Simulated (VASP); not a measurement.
# Fe (P6_3/mmc) in VASP: further runs

Runs on Fe. Level: PBEsol. Tasks: single point, relaxation of cell and atoms.

Program: VASP 6.6.1. These are calculated values, not measurements. Logs are shortened: lines on timing, memory, paths and dates and some standing lists are left out, and cuts for length are marked.

### 1 The cell of the first run

It takes space group P6_3/mmc (No. 194, hexagonal). The conventional cell has a = 2.434 Å, b = 2.434 Å, c = 3.842 Å, α = 90.00°, β = 90.00°, γ = 120.00°. Fe (site symmetry -6m2) has 12 Fe at 2.38 to 2.43 Å within 3.1 Å.

### 2 Single point, PBEsol, collinear spin, ferromagnetic start

INCAR

```
ALGO = Fast ; EDIFF = 1E-6
ENCUT = 520 ; GGA = PS
ISIF = 2 ; ISMEAR = 0
ISPIN = 2 ; LASPH = True
LCHARG = False ; LMAXMIX = 4
LORBIT = 11 ; LREAL = False
LWAVE = False ; MAGMOM = 4 4
NBANDS = 19 ; NELM = 150
PREC = Accurate ; SIGMA = 0.1
```

KPOINTS

```
k-points
0
Gamma
  9 9 6
```

POSCAR

```
Fe
1.0
    2.4341575853      0.0000000000      0.0000000000
   -1.2170787927      2.1080423057      0.0000000000
    0.0000000000      0.0000000000      3.8419344700
Fe
2
Direct
    0.3333333300      0.6666666700      0.2500000000
    0.6666666700      0.3333333300      0.7500000000
```

Potentials or basis: VASP PAW PBE potentials, release 64 (Fe).

Started as:

```console
$ cat potpaw_PBE.64/Fe/POTCAR > POTCAR
$ mpirun -np 1 vasp_std > vasp.out
```

OUTCAR:

```text
EDIFF = 1E-6
   ENCUT = 520
   GGA = PS
   ISIF = 2
   ISMEAR = 0
   ISPIN = 2
   LASPH = True
   LORBIT = 11
   LREAL = False
   NELM = 150
   PREC = Accurate

 ion  position               nearest neighbor table
   1  0.333  0.667  0.250-   2 2.38   2 2.38   2 2.38   2 2.38   2 2.38   2 2.38
   2  0.667  0.333  0.750-   1 2.38   1 2.38   1 2.38   1 2.38   1 2.38   1 2.38

  LATTYP: Found a hexagonal cell.
 ALAT       =     2.4341575853
 C/A-ratio  =     1.5783425417

  Lattice vectors:

 A1 = (   2.4341575853,   0.0000000000,   0.0000000000)
 A2 = (  -1.2170787927,   2.1080423057,   0.0000000000)
 A3 = (   0.0000000000,   0.0000000000,   3.8419344700)

Analysis of symmetry for initial positions (statically):
=====================================================================
 Subroutine PRICEL returns:
 Original cell was already a primitive cell.

 Routine SETGRP: Setting up the symmetry group for a
 hexagonal supercell.

 Subroutine GETGRP returns: Found 24 space group operations
 (whereof 12 operations were pure point group operations)
 out of a pool of 24 trial point group operations.

The static configuration has the point symmetry D_3d.
 The point group associated with its full space group is D_6h.

Analysis of symmetry for dynamics (positions and initial velocities):
=====================================================================
 Subroutine PRICEL returns:
 Original cell was already a primitive cell.

 Routine SETGRP: Setting up the symmetry group for a
 hexagonal supercell.

 Subroutine GETGRP returns: Found 24 space group operations
 (whereof 12 operations were pure point group operations)
 out of a pool of 24 trial point group operations.

The dynamic configuration has the point symmetry D_3d.
 The point group associated with its full space group is D_6h.

Analysis of structural, dynamic, and magnetic symmetry:
=====================================================================
 Subroutine PRICEL returns:
 Original cell was already a primitive cell.

 Routine SETGRP: Setting up the symmetry group for a
 hexagonal supercell.

 Subroutine GETGRP returns: Found 24 space group operations
 (whereof 12 operations were pure point group operations)
 out of a pool of 24 trial point group operations.

The overall configuration has the point symmetry D_3d.
 The point group associated with its full space group is D_6h.

 Subroutine INISYM returns: Found 24 space group operations
 (whereof 12 operations are pure point group operations),
 and found     1 'primitive' translations

----------------------------------------------------------------------------------------

                                     Primitive cell

  volume of cell :      19.7141

  direct lattice vectors                    reciprocal lattice vectors
     2.434157585  0.000000000  0.000000000     0.410819746  0.237186891  0.000000000
    -1.217078793  2.108042306  0.000000000     0.000000000  0.474373781  0.000000000
     0.000000000  0.000000000  3.841934470     0.000000000  0.000000000  0.260285543

  length of vectors
     2.434157585  2.434157585  3.841934470     0.474373781  0.474373781  0.260285543

  position of ions in fractional coordinates (direct lattice)
     0.333333330  0.666666670  0.250000000
     0.666666670  0.333333330  0.750000000

  ion indices of the primitive-cell ions
   primitive index   ion index
                 1           1
                 2           2

----------------------------------------------------------------------------------------

 KPOINTS: k-points

Automatic generation of k-mesh.
 Grid dimensions read from file:
 generate k-points for:    9    9    6

 Generating k-lattice:

  Cartesian coordinates                     Fractional coordinates (reciprocal lattice)
     0.045646638  0.026354099  0.000000000     0.111111111  0.000000000  0.000000000
     0.000000000  0.052708198  0.000000000     0.000000000  0.111111111  0.000000000
     0.000000000  0.000000000  0.043380924     0.000000000  0.000000000  0.166666667

  Length of vectors
     0.052708198  0.052708198  0.043380924

  Shift w.r.t. Gamma in fractional coordinates (k-lattice)
     0.000000000  0.000000000  0.000000000

 Subroutine IBZKPT returns following result:
 ===========================================

 Found     48 irreducible k-points:

 Following reciprocal coordinates:
            Coordinates               Weight
  0.000000  0.000000  0.000000      1.000000
  0.111111  0.000000  0.000000      6.000000
  0.222222  0.000000  0.000000      6.000000
  0.333333  0.000000  0.000000      6.000000
  0.444444  0.000000  0.000000      6.000000
  0.111111  0.111111  0.000000      6.000000
[... 16 lines left out ...]
  0.333333  0.222222  0.166667     24.000000
  0.333333  0.333333  0.166667      4.000000
 [... further k-points ...]
   k-points           NKPTS =     48   k-points in BZ     NKDIM =     48   number of bands    NBANDS=     19
   number of dos      NEDOS =    301   number of ions     NIONS =      2
   total plane-waves  NPLWV =   9720
   dimension x,y,z NGX =    18 NGY =   18 NGZ =   30
   dimension x,y,z NGXF=    36 NGYF=   36 NGZF=   60
   ions per type =               2
   NGX,Y,Z   is equivalent  to a cutoff of  12.29, 12.29, 12.98 a.u.
   NGXF,Y,Z  is equivalent  to a cutoff of  24.59, 24.59, 25.96 a.u.
 SYSTEM =  unknown system
   PREC   = accura    normal or accurate (medium, high low for compatibility)
   ISTART =      0    job   : 0-new  1-cont  2-samecut
   ICHARG =      2    charge: 1-file 2-atom 10-const
   ISPIN  =      2    spin polarized calculation?
   LNONCOLLINEAR =      F non collinear calculations
   LSORBIT =      F    spin-orbit coupling
   LASPH  =      T    aspherical Exc in radial PAW
   ENCUT  =  520.0 eV  38.22 Ry    6.18 a.u.   4.53  4.53  7.14*2*pi/ulx,y,z
   NELM   =    150;   NELMIN=  2; NELMDL= -5     # of ELM steps
   EDIFF  = 0.1E-05   stopping-criterion for ELM
   LREAL  =      F    real-space projection
   EDIFFG = 0.1E-04   stopping-criterion for IOM
   NSW    =      0    number of steps for IOM
   IBRION =     -1    ionic relax: 0-MD 1-quasi-New 2-CG
   NFREE  =      0    steps in history (QN), initial steepest desc. (CG)
   ISIF   =      2    stress and relaxation
   ISYM   =      2    0-nonsym 1-usesym 2-fastsym
   POTIM  = 0.5000    time-step for ionic-motion
   TEBEG  =    0.0;   TEEND  =   0.0 temperature during run
   PSTRESS=    0.0 pullay stress
   NELECT =      16.0000    total number of electrons
   NUPDOWN=      -1.0000    fix difference up-down
   EMIN   =  10.00;   EMAX   =-10.00  energy-range for DOS
   EFERMI =   0.00;   METHOD = LEGACY
   ISMEAR =     0;   SIGMA  =   0.10  broadening in eV -4-tet -1-fermi 0-gaus
   EFERMI_NEDOS =   21; number of points for ismear=-14 and -15
   IALGO  =     68    algorithm
   IMIX   =      4    mixing-type and parameters
     AMIX     =   0.40;   BMIX     =  1.00
     AMIX_MAG =   1.60;   BMIX_MAG =  1.00
  volume/ion in A,a.u.               =       9.86        66.52
  Fermi-wavevector in a.u.,A,eV,Ry     =   1.527058  2.885721 31.727505  2.331906
  Thomas-Fermi vector in A             =   2.635006
   LORBIT       =     11    0 simple, 1 ext, 2 COOP (PROOUT), +10 PAW based schemes
   GGA     = PS    functional components
   LHFCALC =     F    Hartree Fock is set to
   AEXX    =    0.0000 exact exchange contribution
   IVDW    =     0    specifies the selected vdW correction
   LEPSILON=     F    determine dielectric tensor
   LRPA    =     F    only Hartree local field effects (RPA)
 spin polarized calculation
 RMM-DIIS sequential band-by-band and
 Gauss-broadening in eV      SIGMA  =   0.10
  energy-cutoff  :      520.00
  volume of cell :       19.71
 maximum number of plane-waves:       543
 NGX is ok and might be reduce to    18
   NGX =  9   NGY =  9   NGZ = 15

 number of electron      16.0000009 magnetization      -0.0005838

 number of electron      16.0000009 magnetization       0.0009486

 Free energy of the ion-electron system (eV)
  ---------------------------------------------------
  ext. energy  EPLUGINS =         0.00000000
  ---------------------------------------------------
  free energy    TOTEN  =       -17.88501569 eV

  energy without entropy =      -17.87611856  energy(sigma->0) =      -17.88056713

 E-fermi :   7.1176     XC(G=0): -14.1481

 val. band max:        7.0760037119   @ k =   0.2222   0.1111   0.0000
 cond. band min:       7.1834344286   @ k =   0.1111   0.1111   0.3333
 fundamental gap:      0.1074307168
 Fermi energy:         7.1175749826

 spin component 1

 k-point     1 :       0.0000    0.0000    0.0000
  band No.  band energies     occupation
      1      -2.0273      1.00000
      2       1.9646      1.00000
      3       5.3718      1.00000
      4       5.3718      1.00000
      5       5.5336      1.00000
      6       5.8671      1.00000
[... 11 lines left out ...]
     18      33.9892      0.00000
     19      34.7394      0.00000

 k-point     2 :       0.1111    0.0000    0.0000
  band No.  band energies     occupation
      1      -1.5613      1.00000
      2       2.2599      1.00000
      3       4.9269      1.00000
      4       5.6389      1.00000
      5       5.6946      1.00000
      6       5.7137      1.00000
[... 11 lines left out ...]
     18      34.5392      0.00000
     19      34.5412      0.00000

 k-point     3 :       0.2222    0.0000    0.0000
  band No.  band energies     occupation
      1      -0.2801      1.00000
      2       2.8302      1.00000
      3       4.3255      1.00000
      4       4.3977      1.00000
      5       5.4829      1.00000
      6       5.6757      1.00000
[... 434 lines left out ...]
      1       2.7459      1.00000
      2       3.2770      1.00000
      3       3.3731      1.00000
      4       3.8548      1.00000
      5       4.9280      1.00000
      6       5.3242      1.00000
[... 11 lines left out ...]
     18      27.2692      0.00000
     19      30.3393      0.00000

 k-point    24 :       0.3333    0.3333    0.1667
  band No.  band energies     occupation
      1       3.0170      1.00000
      2       3.4781      1.00000
      3       3.4781      1.00000
      4       3.7328      1.00000
      5       4.9536      1.00000
      6       4.9536      1.00000
[... 11 lines left out ...]
     18      27.4940      0.00000
     19      27.4940      0.00000

 [... further k-points ...]

 spin component 2

 k-point     1 :       0.0000    0.0000    0.0000
  band No.  band energies     occupation
      1      -2.0273      1.00000
      2       1.9650      1.00000
      3       5.3724      1.00000
      4       5.3724      1.00000
      5       5.5343      1.00000
      6       5.8677      1.00000
[... 11 lines left out ...]
     18      33.9890      0.00000
     19      34.7395      0.00000

 k-point     2 :       0.1111    0.0000    0.0000
  band No.  band energies     occupation
      1      -1.5613      1.00000
      2       2.2603      1.00000
      3       4.9275      1.00000
      4       5.6395      1.00000
      5       5.6948      1.00000
      6       5.7143      1.00000
[... 11 lines left out ...]
     18      34.5391      0.00000
     19      34.5411      0.00000

 k-point     3 :       0.2222    0.0000    0.0000
  band No.  band energies     occupation
      1      -0.2801      1.00000
      2       2.8307      1.00000
      3       4.3257      1.00000
      4       4.3983      1.00000
      5       5.4835      1.00000
      6       5.6760      1.00000
[... 434 lines left out ...]
      1       2.7461      1.00000
      2       3.2774      1.00000
      3       3.3733      1.00000
      4       3.8551      1.00000
      5       4.9283      1.00000
      6       5.3245      1.00000
[... 11 lines left out ...]
     18      27.2693      0.00000
     19      30.3394      0.00000

 k-point    24 :       0.3333    0.3333    0.1667
  band No.  band energies     occupation
      1       3.0172      1.00000
      2       3.4785      1.00000
      3       3.4785      1.00000
      4       3.7331      1.00000
      5       4.9538      1.00000
      6       4.9538      1.00000
[... 11 lines left out ...]
     18      27.4941      0.00000
     19      27.4941      0.00000

 [... further k-points ...]

------------------------ aborting loop because EDIFF is reached ----------------------------------------

  FORCE on cell =-STRESS in cart. coord.  units (eV):
  Direction    XX          YY          ZZ          XY          YZ          ZX
  --------------------------------------------------------------------------------------
  -------------------------------------------------------------------------------------
  Total       -0.3270754     -0.3270754     -0.0943130      0.0000000      0.0000000      0.0000000
  in kB      -26.5815640    -26.5815640     -7.6648566      0.0000000      0.0000000      0.0000000
  external PRESSURE =     -20.2759948 kB  Pullay stress =       0.0000000 kB

 VOLUME and BASIS-vectors are now :
 -----------------------------------------------------------------------------
  energy-cutoff  :      520.00
  volume of cell :       19.71
      direct lattice vectors                 reciprocal lattice vectors
     2.434157585  0.000000000  0.000000000     0.410819746  0.237186891  0.000000000
    -1.217078793  2.108042306  0.000000000     0.000000000  0.474373781  0.000000000
     0.000000000  0.000000000  3.841934470     0.000000000  0.000000000  0.260285543

 POSITION                                       TOTAL-FORCE (eV/Angst)
 -----------------------------------------------------------------------------------
     -0.00000      1.40536      0.96048         0.000000     -0.000000      0.000000
      1.21708      0.70268      2.88145        -0.000000      0.000000      0.000000
 -----------------------------------------------------------------------------------
    total drift:                                0.000000     -0.000000     -0.000000

  FREE ENERGIE OF THE ION-ELECTRON SYSTEM (eV)
  ---------------------------------------------------
  free  energy   TOTEN  =       -17.8850156907 eV

  energy  without entropy=      -17.8761185600  energy(sigma->0) =      -17.88056713

 total charge

# of ion       s       p       d       tot
------------------------------------------
    1        0.555   0.677   6.372   7.604
    2        0.555   0.677   6.372   7.604
--------------------------------------------------
tot          1.111   1.354  12.744  15.208

 magnetization (x)

# of ion       s       p       d       tot
------------------------------------------
    1       -0.000  -0.000   0.000   0.000
    2       -0.000  -0.000   0.000   0.000
--------------------------------------------------
tot         -0.000  -0.000   0.000   0.000
```

Run time: 29 s. Hardware: 1 thread of Intel Xeon 6975P-C, shared host; peak memory 0.15 GiB.

What came out:

| Property | Result |
| --- | --- |
| Free energy | -17.8850 eV |
| Pressure | -2.0 GPa |
| Band gap on the k mesh | zero (filled and empty bands overlap) |
| Net moment | 0.00 μB per cell |
| Valence electrons inside the program's atomic spheres | Fe 7.60 |

Caveat: the starting moments collapsed, and a magnetic state may lie lower; the PAW data sets were made with another functional, which shifts forces and pressure a little.

### 3 Single point, PBEsol

This run uses another cell than the first one, of 9.81 Å³/atom, 0.996 times its volume.

INCAR

```
SYSTEM = Fe
PREC = Accurate
ENCUT = 520
EDIFF = 1E-6
ISMEAR = 0
SIGMA = 0.1
LREAL = .False.
LASPH = .True.
NELM = 80
ALGO = Fast
ISIF = 2
LWAVE = .False.
LCHARG = .True.
GGA = PS
LELF = .True.
LVHAR = .True.
NBANDS = 15
```

KPOINTS

```
Automatic mesh
0
Gamma
  21 21 12
  0 0 0
```

POSCAR

```
Fe
1.0
    2.4291775515      0.0000000000      0.0000000000
   -1.2145887758      2.1037294698      0.0000000000
    0.0000000000      0.0000000000      3.8408855688
Fe
2
Direct
    0.3333333333      0.6666666667      0.2500000000
    0.6666666667      0.3333333333      0.7500000000
```

Potentials or basis: VASP PAW PBE potentials, release 64 (Fe).

Started as:

```console
$ cat potpaw_PBE.64/Fe/POTCAR > POTCAR
$ mpirun -np 1 vasp_std > vasp.out
```

Run time: 68 s. Hardware: 1 thread of Intel Xeon 6975P-C, shared host; peak memory 0.2 GiB.

It converged, with:

```
Free energy            : -17.8762 eV
Pressure               : -0.3 GPa
Band gap on the k mesh : zero (band 8 reaches 8.13 eV, above the bottom of band 9 at 6.14 eV)
```

Stress tensor (GPa, compression positive):
```
-0.23  0.00  0.00
 0.00 -0.23  0.00
 0.00  0.00 -0.40
```

Levels at points of the mesh, in eV from the Fermi level:
| k point | band 5 | band 6 | band 7 | band 8 | band 9 | band 10 | band 11 | band 12 |
| --- | --- | --- | --- | --- | --- | --- | --- | --- |
| (0.00, 0.00, 0.00) | -1.61 | -1.25 | -1.25 | -0.89 | -0.89 | 0.53 | 0.76 | 0.76 |
| (0.00, 0.00, 0.50) | -1.87 | -1.87 | -1.87 | -1.87 | 0.35 | 0.35 | 0.35 | 0.35 |

Caveat: the PAW data sets were made with another functional, which shifts forces and pressure a little; the run has no spin polarisation.

(Part 1 of 2 ends here.)
